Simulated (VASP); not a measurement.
Set up this calculation in VASP 6.6.1, as the native input.

- Task: single point
- Functional: r2SCAN
- Potentials or basis: VASP PAW PBE potentials, release 64 (Ni, Al)
- Cutoff: 580 eV
- k mesh: 3 × 3 × 3
- Occupations: methfessel-paxton, width 0.1 eV
- Spin: no spin polarisation
- Dipole correction: no
- Further INCAR settings: ALGO = Normal; EDIFF = 1e-06; NBANDS = 64

Al7Ni8 (a cell with a defect):

```
Ni Al
1.0
     5.78430    0.00000    0.00000
     0.00000    5.78430    0.00000
     0.00000    0.00000    5.78430
Ni Al
8 7
Direct
  0.00162 0.00006 0.00000
  0.00159 0.00006 0.50166
  0.00160 0.49809 0.99980
  0.00161 0.49820 0.50173
  0.49969 0.00034 0.99966
  0.49980 0.00017 0.50181
  0.49985 0.49811 0.99981
  0.49988 0.49817 0.50172
  0.25071 0.24912 0.25086
  0.25082 0.74908 0.25076
  0.25073 0.74905 0.75077
  0.75070 0.24913 0.25087
  0.75081 0.24913 0.75071
  0.75065 0.74916 0.25075
  0.75076 0.74924 0.75079
```

The input as run:

POSCAR

```
Al7Ni8
1.0
    5.7842961100      0.0000000000      0.0000000000
    0.0000000000      5.7842961100      0.0000000000
    0.0000000000      0.0000000000      5.7842961100
Ni Al
8 7
Direct
    0.0016240400      0.0000568200     -0.0000008500
    0.0015923900      0.0000571400      0.5016632200
    0.0015960900      0.4980944400     -0.0001970000
    0.0016064000      0.4982048200      0.5017267800
    0.4996925400      0.0003372800     -0.0003362200
    0.4998045900      0.0001746100      0.5018086800
    0.4998530000      0.4981052500     -0.0001895400
    0.4998798400      0.4981674800      0.5017224400
    0.2507055300      0.2491232500      1.2508555700
    0.2508184800      0.7490775100      0.2507631900
    0.2507346500      0.7490540000      0.7507710300
    0.7507030500      0.2491286000      0.2508717500
    0.7508122600      0.2491310200      0.7507133200
    0.7506466900      0.7491595800      0.2507482600
    0.7507646000      0.7492426100      0.7507936900
```

INCAR.step1

```
SYSTEM = Al7Ni8
PREC = Accurate
ENCUT = 580
ISMEAR = 1
SIGMA = 0.1
LREAL = .False.
LASPH = .True.
NELM = 120
NBANDS = 64
GGA = PE
ALGO = Normal
EDIFF = 1E-5
LWAVE = .True.
LCHARG = .False.
GGA_COMPAT = .False.
```

INCAR.step2

```
SYSTEM = Al7Ni8
PREC = Accurate
ENCUT = 580
EDIFF = 1E-6
ISMEAR = 1
SIGMA = 0.1
LREAL = .False.
LASPH = .True.
NELM = 120
ALGO = Normal
ISIF = 2
LWAVE = .False.
LCHARG = .True.
METAGGA = R2SCAN
LMIXTAU = .True.
LELF = .True.
LVHAR = .True.
NBANDS = 64
ISTART = 1
GGA_COMPAT = .False.
```

KPOINTS

```
Automatic mesh
0
Gamma
  3 3 3
  0 0 0
```

Potentials or basis: VASP PAW PBE potentials, release 64 (Ni, Al).

The run is started by

```console
$ cat potpaw_PBE.64/Ni/POTCAR potpaw_PBE.64/Al/POTCAR > POTCAR
$ cp INCAR.step1 INCAR
$ mpirun -np 1 vasp_std > vasp.out
$ cp INCAR.step2 INCAR
$ mpirun -np 1 vasp_std > vasp.out
```

Results of the run:

```yaml
Pressure: -9.3 GPa
Largest_force: 0.073 eV/Å
Band_gap_on_the_k_mesh: zero (an odd number of electrons rules out a gap without spin polarisation)
```

Caveat: the k points lie up to 0.36 Å⁻¹ apart, too coarse for converged energies and pressures of a metal; the PAW data sets were made with another functional, which shifts forces and pressure a little.

Run time: 35 min on 1 thread of Oxide Virtual Turin-like Processor (shared host), peak memory 0.4 GiB.
